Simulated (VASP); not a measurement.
# Nb in VASP: settings compared, part 2 of 2

VASP 6.6.1. The steps go on from the part before.

## 4. Single point, HSE06+D3(BJ), collinear spin

This run uses another cell than the first one, of 18.43 Å³/atom.

Contents of POSCAR:

```
Nb
1.0
   -1.6639500000      1.6639500000      1.6639500000
    1.6639500000     -1.6639500000      1.6639500000
    1.6639500000      1.6639500000     -1.6639500000
Nb
1
Direct
    0.0000000000      0.0000000000      0.0000000000
```

Contents of INCAR.step1:

```
PREC = Accurate ; ENCUT = 400
EDIFF = 1E-5 ; ISMEAR = 0
SIGMA = 0.05 ; LREAL = False
LASPH = True ; NELM = 200
ALGO = Normal ; ISIF = 2
LWAVE = True ; LCHARG = False
ISPIN = 2 ; MAGMOM = 0.5
LORBIT = 11 ; LMAXMIX = 4
GGA = PE ; NBANDS = 16
GGA_COMPAT = False
```

Contents of INCAR.step2:

```
PREC = Accurate ; ENCUT = 400
EDIFF = 1E-6 ; ISMEAR = 0
SIGMA = 0.05 ; LREAL = False
LASPH = True ; NELM = 200
ALGO = Normal ; ISIF = 2
LWAVE = False ; LCHARG = False
ISPIN = 2 ; MAGMOM = 0.5
LORBIT = 11 ; LMAXMIX = 4
GGA = PE ; LHFCALC = True
HFSCREEN = 0.2079 ; PRECFOCK = Normal
IVDW = 12 ; VDW_S6 = 1.0
VDW_S8 = 2.31 ; VDW_A1 = 0.383
VDW_A2 = 5.685 ; ISTART = 1
NBANDS = 16 ; GGA_COMPAT = False
```

Contents of KPOINTS:

```
Automatic mesh
0
Gamma
  7 7 7
```

Started as:

```sh
> cat potpaw_PBE.64/Nb_sv/POTCAR > POTCAR
> cp INCAR.step1 INCAR
> mpirun -np 1 vasp_std > vasp.out
> cp INCAR.step2 INCAR
> mpirun -np 1 vasp_std > vasp.out
```

Wall time 37 min (1 thread of Intel Xeon Platinum 8259CL at 2.50GHz (Skylake/Cascade Lake), shared host); peak memory 0.25 GiB.

Results (log left out):

```
Free energy                                           : -12.8234 eV
Pressure                                              : -15.9 GPa
Net moment                                            : 0.38 μB per cell
Site moments                                          : Nb +0.23 μB
Valence electrons inside the program's atomic spheres : Nb 10.66
Dispersion energy per atom                            : -1.013 eV
```

Levels at points of the mesh, in eV from the Fermi level:
Spin up:
| k point | band 3 | band 4 | band 5 | band 6 | band 7 | band 8 | band 9 | band 10 | band 11 | band 12 |
| --- | --- | --- | --- | --- | --- | --- | --- | --- | --- | --- |
| (0.00, 0.00, 0.00) | -32.15 | -32.15 | -7.02 | 0.47 | 0.47 | 0.47 | 4.04 | 4.04 | 14.93 | 14.93 |
Spin down:
| k point | band 2 | band 3 | band 4 | band 5 | band 6 | band 7 | band 8 | band 9 | band 10 | band 11 |
| --- | --- | --- | --- | --- | --- | --- | --- | --- | --- | --- |
| (0.00, 0.00, 0.00) | -31.93 | -31.93 | -31.93 | -6.55 | 1.04 | 1.04 | 1.04 | 4.16 | 4.16 | 15.29 |

Caveat: the k points lie up to 0.38 Å⁻¹ apart; the dispersion term is far too large for a dense solid, which distorts pressure and volume; the PAW data sets were made with another functional, which shifts forces and pressure a little.

## 5. Single point, pbesol exchange, pbe correlation, collinear spin

This run uses another cell than the first one, of 16.95 Å³/atom.

Contents of INCAR:

```
SYSTEM = Nb
PREC     = Accurate       ! precision mode
ENCUT    = 500            ! plane-wave cutoff, eV
EDIFF    = 1E-6           ! SCF threshold, eV
ISMEAR   = -1             ! smearing method
SIGMA    = 0.15           ! smearing width, eV
LREAL    = .FALSE.        ! projectors in reciprocal space
LASPH    = .TRUE.         ! aspherical terms in the spheres
NELM     = 200            ! most SCF steps
ALGO     = Normal         ! electronic algorithm
ISIF     = 2              ! what is computed and relaxed
LWAVE    = .FALSE.        ! write WAVECAR
LCHARG   = .FALSE.        ! write CHGCAR
ISPIN    = 2              ! spin polarisation
MAGMOM   = 0.5            ! initial moments
LORBIT   = 11             ! projections on sites
LMAXMIX  = 4              ! l up to which the mixer works
GGA      = LIBXC          ! functional
LIBXC1   = GGA_X_PBE_SOL
LIBXC2   = GGA_C_PBE    
NBANDS   = 16             ! bands
GGA_COMPAT= .FALSE.
```

Contents of KPOINTS:

```
regular mesh
0
G
  11 11 11
  0 0 0
```

Contents of POSCAR:

```
Nb
1.0
   -1.6183391774      1.6183391774      1.6183391774
    1.6183391774     -1.6183391774      1.6183391774
    1.6183391774      1.6183391774     -1.6183391774
Nb
1
Direct
    0.0000000000      0.0000000000      0.0000000000
```

Started as:

```sh
> cat potpaw_PBE.64/Nb_sv/POTCAR > POTCAR
> mpirun -np 1 vasp_std > vasp.out
```

Wall time 26 s (1 thread of Intel Xeon Platinum 8259CL at 2.50GHz (Skylake/Cascade Lake), shared host); peak memory 0.14 GiB.

Results (log left out):

```yaml
Free_energy: -11.2302 eV
Pressure: 5.7 GPa
Net_moment: 0.00 μB per cell
Valence_electrons_inside_the_program's_atomic_spheres: Nb 10.80
```

Levels at points of the mesh, in eV from the Fermi level:
Spin up:
| k point | band 4 | band 5 | band 6 | band 7 | band 8 | band 9 |
| --- | --- | --- | --- | --- | --- | --- |
| (0.00, 0.00, 0.00) | -29.35 | -6.14 | 0.36 | 0.36 | 0.36 | 3.47 |
Spin down:
| k point | band 3 | band 4 | band 5 | band 6 | band 7 | band 8 | band 9 | band 10 |
| --- | --- | --- | --- | --- | --- | --- | --- | --- |
| (0.00, 0.00, 0.00) | -29.35 | -29.35 | -6.14 | 0.36 | 0.36 | 0.36 | 3.47 | 3.47 |

Caveat: the cell stands under pressure; the PAW data sets were made with another functional, which shifts forces and pressure a little.

## 6. Single point, HSE06 (cell strained by +1.0% along z)

Contents of POSCAR:

```
Nb
1.0
   -1.6639500000      1.6639500000      1.6805895000
    1.6639500000     -1.6639500000      1.6805895000
    1.6639500000      1.6639500000     -1.6805895000
Nb
1
Direct
    0.0000000000      0.0000000000      0.0000000000
```

Contents of INCAR.step1:

```
SYSTEM = Nb
ALGO = Normal
EDIFF = 1E-5
ENCUT = 660
GGA = PE
GGA_COMPAT = .False.
ISIF = 2
ISMEAR = 1
KPAR = 2
LASPH = .True.
LCHARG = .False.
LREAL = .False.
LWAVE = .True.
NELM = 120
PREC = Accurate
SIGMA = 0.05
```

Contents of INCAR.step2:

```
SYSTEM = Nb
ALGO = Normal
EDIFF = 1E-6
ENCUT = 660
GGA = PE
GGA_COMPAT = .False.
HFSCREEN = 0.2
ISIF = 2
ISMEAR = 1
ISTART = 1
KPAR = 2
LASPH = .True.
LCHARG = .False.
LHFCALC = .True.
LREAL = .False.
LWAVE = .False.
NELM = 120
PREC = Accurate
PRECFOCK = Normal
SIGMA = 0.05
```

Contents of KPOINTS:

```
Automatic mesh
0
Gamma
  8 8 8
  0 0 0
```

Potentials or basis: VASP PAW PBE potentials, release 64 (Nb_sv).

Started as:

```sh
> cat potpaw_PBE.64/Nb_sv/POTCAR > POTCAR
> cp INCAR.step1 INCAR
> mpirun -np 2 vasp_std > vasp.out
> cp INCAR.step2 INCAR
> mpirun -np 2 vasp_std > vasp.out
```

Run time: 51 min. Hardware: 2 MPI ranks of AMD EPYC 7R13 (Zen 3), shared host; peak memory 0.24 GiB.

The run converged. Its results:

```
Free energy            : -11.8791 eV
Pressure               : -8.4 GPa
Band gap on the k mesh : zero (an odd number of electrons rules out a gap without spin polarisation)
```

Stress tensor (GPa, compression positive):
```
-8.53  0.00  0.00
 0.00 -8.53  0.00
 0.00  0.00 -8.02
```

Levels at points of the mesh, in eV from the Fermi level:
| k point | band 3 | band 4 | band 5 | band 6 | band 7 | band 8 | band 9 | band 10 |
| --- | --- | --- | --- | --- | --- | --- | --- | --- |
| (0.00, 0.00, 0.00) | -32.09 | -32.09 | -6.80 | 0.73 | 0.73 | 0.89 | 3.99 | 4.17 |
| (0.50, 0.00, 0.00) | -32.51 | -32.09 | -4.13 | -1.71 | 2.17 | 4.00 | 4.75 | 7.09 |
| (0.50, 0.50, 0.00) | -32.51 | -32.10 | -4.13 | -1.87 | 2.25 | 4.17 | 4.80 | 7.11 |
| (0.50, 0.50, 0.50) | -33.01 | -33.01 | -4.01 | -4.00 | 6.31 | 6.33 | 6.33 | 9.45 |

Caveat: the cell differs from its parent crystal (cell strained by +1.0% along z); the cell stands under tension; the PAW data sets were made with another functional, which shifts forces and pressure a little.

## 7. The runs side by side

```csv
level,spin,cell,k mesh,cutoff (eV),smearing,dipole correction,grid for exact exchange (PRECFOCK),share of exact exchange,screening parameter,tolerance level,gap on the mesh (eV),pressure (GPa),moment (μB)
PBE,off,"a = 2.921 Å, angles 108.9, 108.9, 110.5°, 1 atom",9 × 9 × 9,500,fermi-dirac 0.05 eV,no,-,-,-,-,none,-9.1,-
PBE,off,"a = 2.959 Å, angles 108.4, 108.4, 111.6°, 1 atom",9 × 9 × 9,500,fermi-dirac 0.05 eV,no,-,-,-,-,none,-13.9,-
HSE06+D3(BJ),collinear,"a = 2.882 Å, angles 109.5°, 1 atom",7 × 7 × 7,400,gaussian 0.05 eV,no,Normal,0.25,0.2079 1/Å,-,none,-15.9,0.38
"pbesol exchange, pbe correlation",collinear,"a = 2.803 Å, angles 109.5°, 1 atom",11 × 11 × 11,500,fermi-dirac 0.15 eV,no,-,-,-,-,none,5.7,0.00
HSE06,off,"a = 2.892 Å, angles 109.7, 109.7, 108.9°, 1 atom",8 × 8 × 8,660,methfessel-paxton 0.05 eV,-,Normal,0.25,0.2 1/Å,tight,none,-8.4,-
```

Alike in all rows: task single point; potentials or basis VASP PAW PBE potentials, release 64 (Nb_sv).

Caveats: some runs use coarse meshes; the cell stands under tension (at least some runs); the PAW data sets were made with another functional, which shifts forces and pressure a little (at least some runs); the dispersion term is far too large for a dense solid, which distorts pressure and volume (at least some runs); the cell stands under pressure (at least some runs).

Total energies depend on the potentials used, so only differences within one code and one set of settings carry meaning.
